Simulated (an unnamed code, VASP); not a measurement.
## BaY: VASP beside the unnamed code

```xyz
2
Lattice="4.4214 0.0000 0.0000 0.0000 4.4214 0.0000 0.0000 0.0000 4.4214" Properties=species:S:1:pos:R:3 pbc="T T T"
Ba    0.0000    0.0000    0.0000
Y     2.2107    2.2107    2.2107
```

Alike in both runs: functional PBE; k mesh 12 × 12 × 12; occupations gaussian, width 0.1 eV; no spin polarisation.

The unnamed code relaxed the structure, and its values are those at the end. VASP's run is a single point on that final structure, the one shown.

```csv
,VASP,unnamed code
version,VASP 6.6.1,unnamed code
potentials or method,"VASP PAW PBE potentials, release 64 (Ba_sv, Y_sv)","scalar-relativistic, plane waves, PAW"
plane-wave cutoff (eV),520,420
valence electrons in the cell,21,21
```

```csv
,VASP,unnamed code,unnamed code less VASP
gap on the k mesh at the Fermi level (eV),none,none,-
pressure (GPa),0.1,0.0,-0.17
```

A gap of «none» marks a metal or a gap that the smearing closes.

Spin-orbit coupling is off throughout.

How long it took:

|  | VASP | unnamed code |
| --- | --- | --- |
| wall time | not given | 15 s |
| run on | 1 core | 1 thread |
| processor | Intel Xeon 6975P-C (Granite Rapids) | Arm Neoverse V1 |
| launch command | `mpirun -np 1 vasp_std > vasp.out` | `dft run input.yaml --threads 1 --pin off --max-ram 2560MiB --backend cpu --events-out ev --progress --plain --runs-dir out` |

Each time is that of a single run on a host shared with other jobs, which can slow it. The unnamed code's time covers its whole relaxation, of 2 steps. The unnamed code was a development build.
